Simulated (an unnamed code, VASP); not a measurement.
**Two plane-wave programs on PtSe2**

INCAR

```
ALGO = Normal
EDIFF = 1E-6
EDIFFG = -0.005
ENCUT = 600
GGA = PE
IBRION = 2
ISIF = 3
ISMEAR = 0
LASPH = True
LCHARG = False
LREAL = False
LWAVE = False
NELM = 80
NSW = 100
PREC = Accurate
SIGMA = 0.02
```

The input KPOINTS:

```
k-points
0
Gamma
  12 12 4
```

The input POSCAR:

```
PtSe2
1.0
    3.7516620530      0.0000000000      0.0000000000
   -1.8758310265      3.2490346443      0.0000000000
    0.0000000000      0.0000000000      6.5268789407
Pt Se
1 2
Direct
    0.0000000000      0.0000000000      0.0000000000
    0.3333333333      0.6666666667      0.2001869818
    0.6666666667      0.3333333333      0.7998130182
```

Input for the unnamed code:

```yaml
crystal:
  lattice:
    - [3.7516620128, 0.0, 0.0]
    - [-1.8758310064, 3.2490346095, 0.0]
    - [0.0, 0.0, 6.5268787797]
  atoms:
    - { symbol: Pt, position: [0.0, 0.0, 0.0] }
    - { symbol: Se, position: [0.3333333333, 0.6666666667, 0.200186991] }
    - { symbol: Se, position: [0.6666666667, 0.3333333333, 0.799813009] }
basis:
  ecutwfc: 420
kpoints:
  mp_grid: { grid: [12, 12, 4] }
hamiltonian:
  xc: pbe
scf:
  occupations: { method: gaussian, width: 0.02 }
output:
  forces: true
  stress: true
  eigenvalues: true
  write_density: true
  write_potential: true
  elf: true
  volumetric_format: npy
relax:
  adjacent_minimum: "off"
  f_tol: 0.005
  max_steps: 80
  cell: { stress_tol: 0.05 }
```

Alike in both runs: task relaxation of cell and atoms; functional PBE; k mesh 12 × 12 × 4; occupations gaussian, width 0.02 eV; no spin polarisation.

|  | VASP | unnamed code |
| --- | --- | --- |
| version | VASP 6.6.1 | unnamed code |
| potentials or method | VASP PAW PBE potentials, release 64 (Pt, Se) | scalar-relativistic, plane waves, PAW |
| plane-wave cutoff (eV) | 600 | 420 |
| valence electrons in the cell | 22 | 50 |

```tsv
	VASP	unnamed code	unnamed code less VASP
gap on the k mesh at the Fermi level, each at its own relaxed structure (eV)	0.89	0.90	+0.010
relaxed volume (Å³/atom)	26.51	26.52	+0.007
relaxed length of the cell vector where the two differ most in proportion (Å)	3.751	3.752	+0.0005
```

VASP's potentials hold 22 valence electrons a cell and the unnamed code's 50, so a difference there can come from the potentials and not from the codes.

Neither program's run includes spin-orbit coupling.

Cost of the runs:

- unnamed code: 16 s of wall time on 1 thread of an Arm Neoverse V2, started by `dft run input.yaml --threads 1 --pin off --max-ram 2560MiB --backend cpu --events-out ev --progress --plain --runs-dir out`.

Each run was timed once on a host shared with other jobs, which can slow it. The unnamed code's time covers its whole relaxation, of 2 steps. The unnamed code was a development build.
